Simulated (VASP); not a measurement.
# InSb (F-43m) in VASP: vibrations by perturbation theory with PBE

Aim: the vibrations by perturbation theory of InSb with PBE.

All numbers are computed with VASP 6.6.1; they aren't measurements. Logs are shortened: lines on timing, memory, paths and dates and some standing lists are left out, and cuts for length are marked.

## Step 1: The cell of the first run

It takes space group F-43m (No. 216, cubic). Conventional cell: a = 6.580 Å, b = 6.580 Å, c = 6.580 Å, α = 90.00°, β = 90.00°, γ = 90.00°. Within 3.8 Å of In (site symmetry -43m) lie 4 Sb at 2.85 Å. Sb (site symmetry -43m) has 4 In at 2.85 Å within 3.8 Å.

## Step 2: Vibrations by perturbation theory, PBE

Contents of INCAR:

```
PREC     = Accurate       # precision mode
ENCUT    = 520            # plane-wave cutoff, eV
EDIFF    = 1E-8           # SCF threshold, eV
ISMEAR   = -1             # smearing method
SIGMA    = 0.15           # smearing width, eV
LREAL    = False          # projectors in reciprocal space
LASPH    = True           # aspherical terms in the spheres
NELM     = 60             # most SCF steps
ALGO     = Normal         # electronic algorithm
ISIF     = 2              # what is computed and relaxed
LWAVE    = False          # write WAVECAR
LCHARG   = False          # write CHGCAR
GGA      = PE             # functional
NBANDS   = 16             # bands
IBRION   = 8              # ionic algorithm
NSW      = 1              # ionic steps
```

Contents of KPOINTS:

```
Automatic mesh
0
Gamma
  12 12 12
```

Contents of POSCAR:

```
InSb
1.0
    0.0000000000      3.2900996399      3.2900996399
    3.2900996399      0.0000000000      3.2900996399
    3.2900996399      3.2900996399      0.0000000000
In Sb
1 1
Direct
    0.0000000000      0.0000000000      0.0000000000
    0.7500000000      0.7500000000      0.7500000000
```

Potentials or basis: VASP PAW PBE potentials, release 64 (In_d, Sb).

On the command line:

```
cat potpaw_PBE.64/In_d/POTCAR potpaw_PBE.64/Sb/POTCAR > POTCAR
mpirun -np 1 vasp_std > vasp.out
```

OUTCAR:

```text
PREC = Accurate
   ENCUT = 520
   EDIFF = 1E-8
   ISMEAR = -1
   LREAL = False
   LASPH = True
   NELM = 60
   ISIF = 2
   GGA = PE
   IBRION = 8
   NSW = 1

 ion  position               nearest neighbor table
   1  0.000  0.000  0.000-   2 2.85   2 2.85   2 2.85   2 2.85
   2  0.750  0.750  0.750-   1 2.85   1 2.85   1 2.85   1 2.85

  LATTYP: Found a face centered cubic cell.
 ALAT       =     6.5801992798

  Lattice vectors:

 A1 = (   0.0000000000,   3.2900996399,   3.2900996399)
 A2 = (   3.2900996399,   0.0000000000,   3.2900996399)
 A3 = (   3.2900996399,   3.2900996399,   0.0000000000)

Analysis of symmetry for initial positions (statically):
=====================================================================
 Subroutine PRICEL returns:
 Original cell was already a primitive cell.

 Routine SETGRP: Setting up the symmetry group for a
 face centered cubic supercell.

 Subroutine GETGRP returns: Found 24 space group operations
 (whereof 24 operations were pure point group operations)
 out of a pool of 48 trial point group operations.

The static configuration has the point symmetry T_d .

Analysis of symmetry for dynamics (positions and initial velocities):
=====================================================================
 Subroutine PRICEL returns:
 Original cell was already a primitive cell.

 Routine SETGRP: Setting up the symmetry group for a
 face centered cubic supercell.

 Subroutine GETGRP returns: Found 24 space group operations
 (whereof 24 operations were pure point group operations)
 out of a pool of 48 trial point group operations.

The dynamic configuration has the point symmetry T_d .

 Subroutine INISYM returns: Found 24 space group operations
 (whereof 24 operations are pure point group operations),
 and found     1 'primitive' translations

----------------------------------------------------------------------------------------

                                     Primitive cell

  volume of cell :      71.2290

  direct lattice vectors                    reciprocal lattice vectors
     0.000000000  3.290099640  3.290099640    -0.151971081  0.151971081  0.151971081
     3.290099640  0.000000000  3.290099640     0.151971081 -0.151971081  0.151971081
     3.290099640  3.290099640  0.000000000     0.151971081  0.151971081 -0.151971081

  length of vectors
     4.652903532  4.652903532  4.652903532     0.263221634  0.263221634  0.263221634

  position of ions in fractional coordinates (direct lattice)
     0.000000000  0.000000000  0.000000000
     0.750000000  0.750000000  0.750000000

  ion indices of the primitive-cell ions
   primitive index   ion index
                 1           1
                 2           2

----------------------------------------------------------------------------------------

 KPOINTS: Automatic mesh

Automatic generation of k-mesh.
 Grid dimensions read from file:
 generate k-points for:   12   12   12

 Generating k-lattice:

  Cartesian coordinates                     Fractional coordinates (reciprocal lattice)
    -0.012664257  0.012664257  0.012664257     0.083333333  0.000000000  0.000000000
     0.012664257 -0.012664257  0.012664257     0.000000000  0.083333333  0.000000000
     0.012664257  0.012664257 -0.012664257     0.000000000  0.000000000  0.083333333

  Length of vectors
     0.021935136  0.021935136  0.021935136

  Shift w.r.t. Gamma in fractional coordinates (k-lattice)
     0.000000000  0.000000000  0.000000000

 Subroutine IBZKPT returns following result:
 ===========================================

 Found     72 irreducible k-points:
[... 65 lines left out ...]
     AMIX     =   0.40;   BMIX     =  1.00
     AMIX_MAG =   1.60;   BMIX_MAG =  1.00
  volume/ion in A,a.u.               =      35.61       240.34
  Fermi-wavevector in a.u.,A,eV,Ry     =   1.035015  1.955895 14.575322  1.071256
  Thomas-Fermi vector in A             =   2.169338
   LORBIT       =      0    0 simple, 1 ext, 2 COOP (PROOUT), +10 PAW based schemes
   GGA     = PE    functional components
   LHFCALC =     F    Hartree Fock is set to
   AEXX    =    0.0000 exact exchange contribution
   IVDW    =     0    specifies the selected vdW correction
   LEPSILON=     F    determine dielectric tensor
   LRPA    =     F    only Hartree local field effects (RPA)
 non-spin polarized calculation
  energy-cutoff  :      520.00
  volume of cell :       71.23
 maximum number of plane-waves:      1937
   NGX = 17   NGY = 17   NGZ = 17

--------------------------------------- Ionic step        1  -------------------------------------------

 number of electron      18.0000003 magnetization

 Free energy of the ion-electron system (eV)
  ---------------------------------------------------
  ext. energy  EPLUGINS =         0.00000000
  ---------------------------------------------------
  free energy    TOTEN  =        -6.94989098 eV

  energy without entropy =       -6.94249698  energy(sigma->0) =       -6.94619398

 E-fermi :   4.8727     XC(G=0):  -8.4889

 val. band max:        4.6238738111   @ k =   0.0000   0.0000   0.0000
 cond. band min:       5.0839703173   @ k =   0.5000   0.0000   0.0000
 fundamental gap:      0.4600965062
 Fermi energy:         4.8727182733

 k-point     1 :       0.0000    0.0000    0.0000
  band No.  band energies     occupation
      1      -9.8854      2.00000
      2      -9.8854      2.00000
      3      -9.8854      2.00000
      4      -9.8125      2.00000
      5      -9.8125      2.00000
      6      -5.8076      2.00000
[... 433 lines left out ...]
      3      -9.8646      2.00000
      4      -9.8135      2.00000
      5      -9.8114      2.00000
      6      -4.4142      2.00000
[... 8 lines left out ...]
     15      12.7809      0.00000
     16      13.1025      0.00000

 [... further k-points ...]
[... 5 lines left out ...]
  --------------------------------------------------------------------------------------
  -------------------------------------------------------------------------------------
  Total        0.4367289      0.4367289      0.4367289      0.0000000     -0.0000000      0.0000000
  in kB        9.8234807      9.8234807      9.8234807      0.0000000     -0.0000000      0.0000000
  external PRESSURE =       9.8234807 kB  Pullay stress =       0.0000000 kB

 VOLUME and BASIS-vectors are now :
 -----------------------------------------------------------------------------
  energy-cutoff  :      520.00
  volume of cell :       71.23
      direct lattice vectors                 reciprocal lattice vectors
     0.000000000  3.290099640  3.290099640    -0.151971081  0.151971081  0.151971081
     3.290099640  0.000000000  3.290099640     0.151971081 -0.151971081  0.151971081
     3.290099640  3.290099640  0.000000000     0.151971081  0.151971081 -0.151971081

 POSITION                                       TOTAL-FORCE (eV/Angst)
 -----------------------------------------------------------------------------------
      0.00000      0.00000      0.00000        -0.000000     -0.000000     -0.000000
      4.93515      4.93515      4.93515         0.000000      0.000000      0.000000
 -----------------------------------------------------------------------------------
    total drift:                                0.000000      0.000000      0.000000

  FREE ENERGIE OF THE ION-ELECTRON SYSTEM (eV)
  ---------------------------------------------------
  free  energy   TOTEN  =        -6.9498909809 eV

  energy  without entropy=       -6.9424969751  energy(sigma->0) =       -6.94619398

[... ionic steps 2 to 3 ...]

--------------------------------------- Ionic step        4  -------------------------------------------

------------------------ aborting loop because EDIFF is reached ----------------------------------------

[... ionic steps 5 to 6 ...]

--------------------------------------- Ionic step        7  -------------------------------------------

 Free energy of the ion-electron system (eV)
  ---------------------------------------------------
  ---------------------------------------------------
  free energy    TOTEN  =        -0.02706528 eV

  energy without entropy =       -0.02706528

------------------------ aborting loop because EDIFF is reached ----------------------------------------

 INTERNAL STRAIN TENSOR  FOR ION    2  DIRECTION 1   (eV/Angst):
 -----------------------------------------------------------------------------
    -0.00197  0.00000  0.00000
     0.00000  0.00281  6.68184
     0.00000  6.68184  0.00281

 INTERNAL STRAIN TENSOR FOR ION    2 for displacements in x,y,z  (eV/Angst):
          X           Y           Z          XY          YZ          ZX
  --------------------------------------------------------------------------------
  x    -0.00000    -0.00000    -0.00000     0.00000     6.68184     0.00000
  y     0.00000    -0.00000     0.00000     0.00000     0.00000     6.68184
  z    -0.00000    -0.00000    -0.00000     6.68184     0.00000     0.00000

 SECOND DERIVATIVES (NOT SYMMETRIZED)
 ------------------------------------
               1X          1Y          1Z          2X          2Y          2Z
  1X    -6.279776    0.000000    0.000000    6.279776    0.000000    0.000000
  1Y     0.000000   -6.279776    0.000000    0.000000    6.279776    0.000000
  1Z     0.000000    0.000000   -6.279776    0.000000    0.000000    6.279776
  2X     6.255978    0.000000    0.000000   -6.255978    0.000000    0.000000
  2Y     0.000000    6.255978    0.000000    0.000000   -6.255978    0.000000
  2Z     0.000000    0.000000    6.255978    0.000000    0.000000   -6.255978

 Eigenvectors and eigenvalues of the dynamical matrix
 ----------------------------------------------------

   1 f  =    5.091665 THz    31.991874 2PiTHz  169.839657 cm-1    21.057424 meV
             X         Y         Z           dx          dy          dz
      0.000000  0.000000  0.000000     0.276447    0.662701    0.000000
      4.935149  4.935149  4.935149    -0.267955   -0.642343   -0.000000
[... 21 lines left out ...]
   6 f/i=    0.004831 THz     0.030353 2PiTHz    0.161138 cm-1     0.019979 meV
             X         Y         Z           dx          dy          dz
      0.000000  0.000000  0.000000    -0.218774   -0.205837    0.627833
      4.935149  4.935149  4.935149    -0.225707   -0.212361    0.647730

--------------------------------------------------------------------------------------------------------

 ELASTIC MODULI CONTR FROM IONIC RELAXATION (kBar)
 Direction    XX          YY          ZZ          XY          YZ          ZX
 --------------------------------------------------------------------------------
 XX          -0.0000     -0.0000     -0.0000      0.0000      0.0000     -0.0000
 YY          -0.0000     -0.0000     -0.0000      0.0000      0.0000      0.0000
 ZZ          -0.0000     -0.0000     -0.0000      0.0000      0.0000     -0.0000
 XY           0.0000      0.0000      0.0000   -161.4135      0.0000      0.0000
 YZ           0.0000      0.0000      0.0000      0.0000   -161.4135      0.0000
 ZX          -0.0000      0.0000     -0.0000      0.0000      0.0000   -161.4135
 --------------------------------------------------------------------------------
```

Run time: 10 min. Hardware: 1 thread of AMD EPYC 9R45 (Zen 5), shared host; peak memory 0.75 GiB.

Results:

* Highest phonon frequency at Γ, LO-TO splitting left out: 170 cm⁻¹

Phonon frequencies in cm⁻¹ (negative: imaginary):
```tsv
q point	frequencies
(0.000, 0.000, 0.000)	0 0 0 170 170 170
```

Caveat: spin-orbit coupling is left out, which moves the levels of the heavy elements.
